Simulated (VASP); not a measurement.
# WS2 in VASP: single point with PBEsol

Aim: the single point of WS2 with PBEsol.

Program: VASP 6.6.1. These are calculated values, not measurements. Logs are shortened: lines on timing, memory, paths and dates and some standing lists are left out, and cuts for length are marked.

**1. The cell of the first run**

The cell holds a sheet with vacuum, 3 atoms: a = 3.146 Å, b = 3.146 Å, c = 30.080 Å, α = 90.00°, β = 90.00°, γ = 120.00°.

**2. Single point, PBEsol**

INCAR reads:

```
  PREC = Accurate
  ENCUT = 400
  EDIFF = 1E-6
  ISMEAR = 0
  SIGMA = 0.03
  LREAL = False
  LASPH = True
  NELM = 120
  ALGO = Normal
  ISIF = 2
  LWAVE = False
  LCHARG = False
  LDIPOL = True
  IDIPOL = 3
  DIPOL = 0.5 0.5 0.285
  GGA = PS
  NBANDS = 20
  GGA_COMPAT = False
  NELMDL = -8
```

KPOINTS reads:

```
regular mesh
0
Gamma
  12 12 1
```

POSCAR reads:

```
WS2
1.0
    3.1458462213      0.0000000000      0.0000000000
   -1.5729231106      2.7243827440      0.0000000000
    0.0000000000      0.0000000000     30.0800000023
S W
2 1
Direct
    0.6666666667      0.3333333333      0.2328140695
    0.6666666667      0.3333333333      0.3369997602
    0.3333333333      0.6666666667      0.2849069149
```

Potentials or basis: VASP PAW PBE potentials, release 64 (S, W_sv).

On the command line:

```
$ cat potpaw_PBE.64/S/POTCAR potpaw_PBE.64/W_sv/POTCAR > POTCAR
$ mpirun -np 1 vasp_std > vasp.out
```

OUTCAR:

```text
PREC = Accurate
   ENCUT = 400
   EDIFF = 1E-6
   ISMEAR = 0
   LREAL = False
   LASPH = True
   NELM = 120
   ISIF = 2
   GGA = PS
   NELMDL = -8

 ion  position               nearest neighbor table
   1  0.667  0.333  0.233-   3 2.40   3 2.40   3 2.40
   2  0.667  0.333  0.337-   3 2.40   3 2.40   3 2.40
   3  0.333  0.667  0.285-   2 2.40   2 2.40   2 2.40   1 2.40   1 2.40   1 2.40

  LATTYP: Found a hexagonal cell.
 ALAT       =     3.1458462213
 C/A-ratio  =     9.5618151322

  Lattice vectors:

 A1 = (   3.1458462213,   0.0000000000,   0.0000000000)
 A2 = (  -1.5729231106,   2.7243827440,   0.0000000000)
 A3 = (   0.0000000000,   0.0000000000,  30.0800000023)

Analysis of symmetry for initial positions (statically):
=====================================================================
 Subroutine PRICEL returns:
 Original cell was already a primitive cell.

 Routine SETGRP: Setting up the symmetry group for a
 hexagonal supercell.

 Subroutine GETGRP returns: Found 12 space group operations
 (whereof  6 operations were pure point group operations)
 out of a pool of 24 trial point group operations.

The static configuration has the point symmetry C_3v.
 The point group associated with its full space group is D_3h.

Analysis of symmetry for dynamics (positions and initial velocities):
=====================================================================
 Subroutine PRICEL returns:
 Original cell was already a primitive cell.

 Routine SETGRP: Setting up the symmetry group for a
 hexagonal supercell.

 Subroutine GETGRP returns: Found 12 space group operations
 (whereof  6 operations were pure point group operations)
 out of a pool of 24 trial point group operations.

The dynamic configuration has the point symmetry C_3v.
 The point group associated with its full space group is D_3h.

 Subroutine INISYM returns: Found 12 space group operations
 (whereof  6 operations are pure point group operations),
 and found     1 'primitive' translations

----------------------------------------------------------------------------------------

                                     Primitive cell

  volume of cell :     257.8003

  direct lattice vectors                    reciprocal lattice vectors
     3.145846221  0.000000000  0.000000000     0.317879492  0.183527811  0.000000000
    -1.572923111  2.724382744  0.000000000     0.000000000  0.367055621  0.000000000
     0.000000000  0.000000000 30.080000002     0.000000000  0.000000000  0.033244681

  length of vectors
     3.145846221  3.145846221 30.080000002     0.367055621  0.367055621  0.033244681

  position of ions in fractional coordinates (direct lattice)
     0.666666667  0.333333333  0.232814070
     0.666666667  0.333333333  0.336999760
     0.333333333  0.666666667  0.284906915

  ion indices of the primitive-cell ions
   primitive index   ion index
                 1           1
                 2           2
                 3           3

----------------------------------------------------------------------------------------

 KPOINTS: regular mesh

Automatic generation of k-mesh.
 Grid dimensions read from file:
 generate k-points for:   12   12    1

 Generating k-lattice:

  Cartesian coordinates                     Fractional coordinates (reciprocal lattice)
     0.026489958  0.015293984  0.000000000     0.083333333  0.000000000  0.000000000
     0.000000000  0.030587968  0.000000000     0.000000000  0.083333333  0.000000000
     0.000000000  0.000000000  0.033244681     0.000000000  0.000000000  1.000000000

  Length of vectors
     0.030587968  0.030587968  0.033244681

  Shift w.r.t. Gamma in fractional coordinates (k-lattice)
     0.000000000  0.000000000  0.000000000

 Subroutine IBZKPT returns following result:
 ===========================================

 Found     19 irreducible k-points:

 Following reciprocal coordinates:
            Coordinates               Weight
  0.000000  0.000000  0.000000      1.000000
  0.083333 -0.000000  0.000000      6.000000
  0.166667  0.000000  0.000000      6.000000
  0.250000  0.000000  0.000000      6.000000
  0.333333  0.000000  0.000000      6.000000
  0.416667  0.000000  0.000000      6.000000
[... 11 lines left out ...]
  0.333333  0.250000  0.000000     12.000000
  0.333333  0.333333  0.000000      2.000000
   k-points           NKPTS =     19   k-points in BZ     NKDIM =     19   number of bands    NBANDS=     20
   number of dos      NEDOS =    301   number of ions     NIONS =      3
   total plane-waves  NPLWV = 112896
   dimension x,y,z NGX =    24 NGY =   24 NGZ =  196
   dimension x,y,z NGXF=    48 NGYF=   48 NGZF=  392
   ions per type =               2   1
   NGX,Y,Z   is equivalent  to a cutoff of  12.68, 12.68, 10.83 a.u.
   NGXF,Y,Z  is equivalent  to a cutoff of  25.37, 25.37, 21.67 a.u.
 SYSTEM =  unknown system
   PREC   = accura    normal or accurate (medium, high low for compatibility)
   ISTART =      0    job   : 0-new  1-cont  2-samecut
   ICHARG =      2    charge: 1-file 2-atom 10-const
   ISPIN  =      1    spin polarized calculation?
   LNONCOLLINEAR =      F non collinear calculations
   LSORBIT =      F    spin-orbit coupling
   LASPH  =      T    aspherical Exc in radial PAW
   ENCUT  =  400.0 eV  29.40 Ry    5.42 a.u.   5.13  5.13 49.05*2*pi/ulx,y,z
   NELM   =    120;   NELMIN=  2; NELMDL= -8     # of ELM steps
   EDIFF  = 0.1E-05   stopping-criterion for ELM
   LREAL  =      F    real-space projection
   EDIFFG = 0.1E-04   stopping-criterion for IOM
   NSW    =      0    number of steps for IOM
   IBRION =     -1    ionic relax: 0-MD 1-quasi-New 2-CG
   NFREE  =      0    steps in history (QN), initial steepest desc. (CG)
   ISIF   =      2    stress and relaxation
   ISYM   =      2    0-nonsym 1-usesym 2-fastsym
   POTIM  = 0.5000    time-step for ionic-motion
   TEBEG  =    0.0;   TEEND  =   0.0 temperature during run
   PSTRESS=    0.0 pullay stress
   NELECT =      26.0000    total number of electrons
   NUPDOWN=      -1.0000    fix difference up-down
   EMIN   =  10.00;   EMAX   =-10.00  energy-range for DOS
   EFERMI =   0.00;   METHOD = LEGACY
   ISMEAR =     0;   SIGMA  =   0.03  broadening in eV -4-tet -1-fermi 0-gaus
   EFERMI_NEDOS =   21; number of points for ismear=-14 and -15
   IALGO  =     38    algorithm
   IMIX   =      4    mixing-type and parameters
     AMIX     =   0.40;   BMIX     =  1.00
     AMIX_MAG =   1.60;   BMIX_MAG =  1.00
  volume/ion in A,a.u.               =      85.93       579.91
  Fermi-wavevector in a.u.,A,eV,Ry     =   0.762029  1.440026  7.900741  0.580688
  Thomas-Fermi vector in A             =   1.861400
   LORBIT       =      0    0 simple, 1 ext, 2 COOP (PROOUT), +10 PAW based schemes
   GGA     = PS    functional components
   LHFCALC =     F    Hartree Fock is set to
   AEXX    =    0.0000 exact exchange contribution
   IVDW    =     0    specifies the selected vdW correction
   LEPSILON=     F    determine dielectric tensor
   LRPA    =     F    only Hartree local field effects (RPA)
 non-spin polarized calculation
 Gauss-broadening in eV      SIGMA  =   0.03
  energy-cutoff  :      400.00
  volume of cell :      257.80
 maximum number of plane-waves:      4705
 NGX is ok and might be reduce to    24
   NGX = 11   NGY = 11   NGZ = 99

 dipolmoment           0.000000      0.000000     -0.000026 electrons x Angstroem

 number of electron      25.9999996 magnetization

 dipolmoment           0.000000      0.000000      0.000005 electrons x Angstroem

 Free energy of the ion-electron system (eV)
  ---------------------------------------------------
  ext. energy  EPLUGINS =         0.00000000
  ---------------------------------------------------
  free energy    TOTEN  =       -25.24741430 eV

  energy without entropy =      -25.24741430  energy(sigma->0) =      -25.24741430

 E-fermi :  -2.9581     XC(G=0):  -2.6183

 val. band max:       -3.1359428557   @ k =   0.3333   0.3333   0.0000
 cond. band min:      -1.1952151486   @ k =   0.3333   0.3333   0.0000
 fundamental gap:      1.9407277071
 Fermi energy:        -2.9580538928

 k-point     1 :       0.0000    0.0000    0.0000
  band No.  band energies     occupation
      1     -77.0422      2.00000
      2     -41.3196      2.00000
      3     -41.1250      2.00000
      4     -41.1250      2.00000
      5     -18.0272      2.00000
      6     -16.3341      2.00000
[... 12 lines left out ...]
     19       2.2722      0.00000
     20       2.5150      0.00000

 k-point     2 :       0.0833   -0.0000    0.0000
  band No.  band energies     occupation
      1     -77.0408      2.00000
      2     -41.3149      2.00000
      3     -41.1512      2.00000
      4     -41.1311      2.00000
      5     -17.9060      2.00000
      6     -16.2894      2.00000
[... 12 lines left out ...]
     19       2.4135      0.00000
     20       2.7456      0.00000

 k-point     3 :       0.1667    0.0000    0.0000
  band No.  band energies     occupation
      1     -77.0371      2.00000
      2     -41.3020      2.00000
      3     -41.2221      2.00000
      4     -41.1476      2.00000
      5     -17.5606      2.00000
      6     -16.1625      2.00000
[... 12 lines left out ...]
     19       2.8247      0.00000
     20       3.1934      0.00000

 k-point     4 :       0.2500    0.0000    0.0000
  band No.  band energies     occupation
      1     -77.0322      2.00000
      2     -41.3176      2.00000
      3     -41.2842      2.00000
      4     -41.1700      2.00000
      5     -17.0459      2.00000
      6     -15.9755      2.00000
[... 12 lines left out ...]
     19       3.4619      0.00000
     20       3.8758      0.00000

 k-point     5 :       0.3333    0.0000    0.0000
  band No.  band energies     occupation
      1     -77.0272      2.00000
      2     -41.4115      2.00000
      3     -41.2664      2.00000
      4     -41.1923      2.00000
      5     -16.4601      2.00000
      6     -15.7690      2.00000
[... 12 lines left out ...]
     19       4.1269      0.00000
     20       4.2983      0.00000

 k-point     6 :       0.4167    0.0000    0.0000
  band No.  band energies     occupation
      1     -77.0235      2.00000
      2     -41.4793      2.00000
      3     -41.2534      2.00000
      4     -41.2086      2.00000
      5     -15.9610      2.00000
      6     -15.6020      2.00000
[... 12 lines left out ...]
     19       4.3903      0.00000
     20       4.5831      0.00000

 k-point     7 :       0.5000    0.0000    0.0000
  band No.  band energies     occupation
      1     -77.0222      2.00000
      2     -41.5040      2.00000
      3     -41.2486      2.00000
      4     -41.2145      2.00000
      5     -15.7563      2.00000
      6     -15.5368      2.00000
[... 12 lines left out ...]
     19       4.5009      0.00000
     20       4.8179      0.00000
[... 162 lines left out ...]
 k-point    15 :       0.3333    0.1667    0.0000
  band No.  band energies     occupation
      1     -77.0222      2.00000
      2     -41.4568      2.00000
      3     -41.2637      2.00000
      4     -41.2486      2.00000
      5     -15.7823      2.00000
      6     -15.5152      2.00000
[... 12 lines left out ...]
     19       5.1843      0.00000
     20       5.3925      0.00000

 k-point    16 :       0.4167    0.1667    0.0000
  band No.  band energies     occupation
      1     -77.0210      2.00000
      2     -41.4731      2.00000
      3     -41.2741      2.00000
      4     -41.2445      2.00000
      5     -15.6017      2.00000
      6     -15.4519      2.00000
[... 12 lines left out ...]
     19       5.5690      0.00000
     20       6.1401      0.00000

 k-point    17 :       0.2500    0.2500    0.0000
  band No.  band energies     occupation
      1     -77.0222      2.00000
      2     -41.4344      2.00000
      3     -41.2868      2.00000
      4     -41.2486      2.00000
      5     -15.7907      2.00000
      6     -15.5079      2.00000
[... 12 lines left out ...]
     19       4.9747      0.00000
     20       5.4190      0.00000

 k-point    18 :       0.3333    0.2500    0.0000
  band No.  band energies     occupation
      1     -77.0203      2.00000
      2     -41.4388      2.00000
      3     -41.3250      2.00000
      4     -41.2421      2.00000
      5     -15.5123      2.00000
      6     -15.3995      2.00000
[... 12 lines left out ...]
     19       4.6949      0.00000
     20       6.0509      0.00000

 k-point    19 :       0.3333    0.3333    0.0000
  band No.  band energies     occupation
      1     -77.0196      2.00000
      2     -41.4086      2.00000
      3     -41.3711      2.00000
      4     -41.2397      2.00000
      5     -15.4109      2.00000
      6     -15.3531      2.00000
[... 12 lines left out ...]
     19       4.0589      0.00000
     20       6.2374      0.00000

------------------------ aborting loop because EDIFF is reached ----------------------------------------

 vacuum level on the upper side and lower side of the slab       (xc-potential included)        -0.008        -0.008

  FORCE on cell =-STRESS in cart. coord.  units (eV):
  Direction    XX          YY          ZZ          XY          YZ          ZX
  --------------------------------------------------------------------------------------
  -------------------------------------------------------------------------------------
  Total        0.0320227      0.0320227      0.0339276      0.0000000     -0.0000000      0.0000000
  in kB        0.1990144      0.1990144      0.2108534      0.0000000     -0.0000000      0.0000000
  external PRESSURE =       0.2029607 kB  Pullay stress =       0.0000000 kB

 VOLUME and BASIS-vectors are now :
 -----------------------------------------------------------------------------
  energy-cutoff  :      400.00
  volume of cell :      257.80
      direct lattice vectors                 reciprocal lattice vectors
     3.145846221  0.000000000  0.000000000     0.317879492  0.183527811  0.000000000
    -1.572923111  2.724382744  0.000000000     0.000000000  0.367055621  0.000000000
     0.000000000  0.000000000 30.080000002     0.000000000  0.000000000  0.033244681

 POSITION                                       TOTAL-FORCE (eV/Angst)
 -----------------------------------------------------------------------------------
      1.57292      0.90813      7.00305        -0.000000      0.000000     -0.019083
      1.57292      0.90813     10.13695        -0.000000      0.000000      0.019083
     -0.00000      1.81626      8.57000         0.000000     -0.000000      0.000000
 -----------------------------------------------------------------------------------
    total drift:                               -0.000000      0.000000      0.000195

  FREE ENERGIE OF THE ION-ELECTRON SYSTEM (eV)
  ---------------------------------------------------
  free  energy   TOTEN  =       -25.2474143046 eV

  energy  without entropy=      -25.2474143046  energy(sigma->0) =      -25.24741430

 vacuum level on the upper side and lower side of the slab         2.562         2.562
```

It took 3.9 min on 1 thread of Intel Xeon 8259CL, shared host; peak memory 0.34 GiB.

What came out:

| Property | Result |
| --- | --- |
| Free energy | -25.2474 eV |
| Largest force | 0.019 eV/Å |
| Band gap on the k mesh | 1.94 eV |

Forces in eV/Å, atoms in the order of the input:
```
S    0.000  0.000 -0.019
S    0.000  0.000  0.019
W    0.000  0.000  0.000
```

Caveat: the PAW data sets were made with another functional, which shifts forces and pressure a little; spin-orbit coupling is left out, which moves the levels of the heavy elements.
